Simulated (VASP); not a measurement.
YbAl2Si2:

```
CELL_PARAMETERS angstrom
4.14857 0.00000 0.00000
-2.07429 3.59277 0.00000
0.00000 0.00000 7.05171
ATOMIC_POSITIONS crystal
Yb 0.00000 0.00000 0.00000
Al 0.66667 0.33333 0.36835
Al 0.33333 0.66667 0.63165
Si 0.66667 0.33333 0.73834
Si 0.33333 0.66667 0.26166
```

Base run:

- Program: VASP 6.6.1
- Functional: LDA
- Potentials or basis: VASP PAW PBE potentials, release 64 (Yb, Al, Si)
- Cutoff: 600 eV
- k mesh: 6 × 6 × 3
- Occupations: fermi-dirac, width 0.1 eV
- Spin: no spin polarisation

Its results: band gap on the k mesh zero (bands 19 and 20 overlap by 0.86 eV); pressure -5.3 GPa; largest force 0.145 eV/Å.

Q: The run is repeated on the same cell with these changes: k mesh from 6 × 6 × 3 to 3 × 3 × 2. What comes out?

A: Band gap on the k mesh zero (bands 19 and 20 overlap by 0.56 eV); pressure -5.8 GPa; largest force 0.115 eV/Å.

Caveats: some runs use coarse meshes; the PAW data sets were made with another functional, which shifts forces and pressure a little; spin-orbit coupling is left out, which moves the levels of the heavy elements; the cell stands under tension (at least some runs).

Of two timed runs behind this (LDA single point; inputs of 5 atoms), the shorter took 2.6 min of wall time and the longer 7.2 min, on one MPI rank of Intel Xeon (Emerald Rapids) or Intel Xeon 8481C. Launch command: `mpirun -np 1 vasp_std > vasp.out`. The hosts were shared with other jobs, which can slow a run.
